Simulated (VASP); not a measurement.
V, 1 atom in the cell. The structure is cubic, space group Im-3m (No. 229). Conventional cell: a = 3.029 Å, b = 3.029 Å, c = 3.029 Å, α = 90.00°, β = 90.00°, γ = 90.00°. V (site symmetry m-3m) has 14 V at 2.62 to 3.03 Å within 3.5 Å. 

```yaml
Program: VASP 6.6.1
Task: single point
Functional: PBE
Potentials_or_basis: VASP PAW PBE potentials, release 64 (V_sv)
Cutoff: 500 eV
k_mesh: 8 × 8 × 8
Occupations: fermi-dirac, width 0.1 eV
Spin: collinear spin, ferromagnetic start
Starting_moments: "[1.0] μB"
Dipole_correction: no
Further_INCAR_settings: ALGO = Normal; EDIFF = 1e-06; NBANDS = 16
```

Potentials or basis: VASP PAW PBE potentials, release 64 (V_sv).

Launch:

```console
$ cat potpaw_PBE.64/V_sv/POTCAR > POTCAR
$ mpirun -np 1 vasp_std > vasp.out
```

Hardware: 1 thread of Intel Xeon 8481C, with other jobs on the host.

**Question.** Estimate the wall time of this run.

**Answer.** Wall time 30 s on 1 thread of Intel Xeon 8481C (shared host), peak memory 0.13 GiB. Counts: scf iterations 13, k points 29.
